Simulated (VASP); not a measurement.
**K2S: single point with PBE-based screened hybrid with 5 % exact exchange**

Crystal: K2S.

```xyz
3
Lattice="0.0000 3.7027 3.7027 3.7027 0.0000 3.7027 3.7027 3.7027 0.0000" Properties=species:S:1:pos:R:3 pbc="T T T"
K     1.8514    1.8514    1.8514
K     5.5541    5.5541    5.5541
S     0.0000    0.0000    0.0000
```

* Program: VASP 6.6.1
* Task: single point
* Functional: PBE-based screened hybrid with 5 % exact exchange
* Potentials or basis: VASP PAW PBE potentials, release 64 (K_sv, S)
* Cutoff: 400 eV
* k mesh: 4 × 4 × 4
* Occupations: gaussian, width 0.01 eV
* Spin: no spin polarisation

```
Pressure               : 0.4 GPa
Band gap on the k mesh : 2.52 eV (least direct gap 2.71 eV)
```

Levels at points of the mesh, in eV from the valence-band top:
| k point | band 9 | band 10 | band 11 | band 12 | band 13 | band 14 | band 15 | band 16 |
| --- | --- | --- | --- | --- | --- | --- | --- | --- |
| (0.00, 0.00, 0.00) | -9.80 | -0.19 | -0.19 | -0.19 | 2.52 | 5.66 | 5.66 | 7.68 |
| (0.50, 0.00, 0.00) | -9.60 | -0.62 | -0.07 | -0.07 | 4.87 | 5.18 | 5.99 | 5.99 |
| (0.50, 0.50, 0.00) | -9.55 | -0.75 | 0.00 | 0.00 | 3.65 | 5.47 | 6.78 | 6.84 |

It took 19 min on 1 thread of Oxide Virtual Turin-like Processor, with other jobs on the host, peak memory 0.28 GiB.

Caveat: the PAW data sets were made with another functional, which shifts forces and pressure a little. A k mesh can miss the band edges.
